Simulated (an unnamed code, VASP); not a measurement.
## Two plane-wave programs on Li5NbO5

```
CELL_PARAMETERS angstrom
4.83612 -2.00506 0.00234
4.83612 2.00506 0.00234
-1.86601 0.00000 5.47857
ATOMIC_POSITIONS crystal
Li 0.71252 0.71252 0.34437
Li 0.69091 0.69091 0.86160
Li 0.00000 0.00000 0.50000
Li 0.30909 0.30909 0.13840
Li 0.28748 0.28748 0.65563
Nb 0.00000 0.00000 0.00000
O 0.85378 0.85378 0.17373
O 0.84236 0.84236 0.68210
O 0.50000 0.50000 0.00000
O 0.15764 0.15764 0.31790
O 0.14622 0.14622 0.82627
```

Alike in both runs: functional r2SCAN; k mesh 6 × 6 × 4; occupations gaussian, width 0.02 eV; no spin polarisation.

The unnamed code relaxed the structure, and its values are those at the end. VASP's run is a single point on that final structure, the one shown.

|  | VASP | unnamed code |
| --- | --- | --- |
| version | VASP 6.6.1 | unnamed code |
| potentials or method | VASP PAW PBE potentials, release 64 (Li_sv, Nb_sv, O) | scalar-relativistic, plane waves, PAW |
| plane-wave cutoff (eV) | 520 | 500 |
| valence electrons in the cell | 58 | 58 |

The unnamed code gave:

```
gap on the k mesh at the Fermi level (eV) : 3.64
least direct gap on the mesh (eV)         : 3.69
rms of the force components (eV/Å)        : 0.002
```

Which values does VASP return?

gap on the k mesh at the Fermi level (eV): 3.62; least direct gap on the mesh (eV): 3.68; rms of the force components (eV/Å): 0.016.

VASP's potentials were made for PBE, not for r2SCAN. With one functional, cell and mesh, what is left measures potentials, basis and numerics.

Noted on VASP's run: the cutoff is under 1.25 times that of the potentials, so the pressure is a little rough.

Run times:

- unnamed code: 86 s of wall time on 2 threads of an Arm Neoverse V1, started by `dft run input.yaml --threads 2 --pin off --max-ram 5120MiB --backend cpu --events-out ev --progress --plain --runs-dir out`.

Each time is that of a single run on a host shared with other jobs, which can slow it. The unnamed code's time covers its whole relaxation, of 6 steps. The unnamed code was a development build. These times show the scale of the cost.
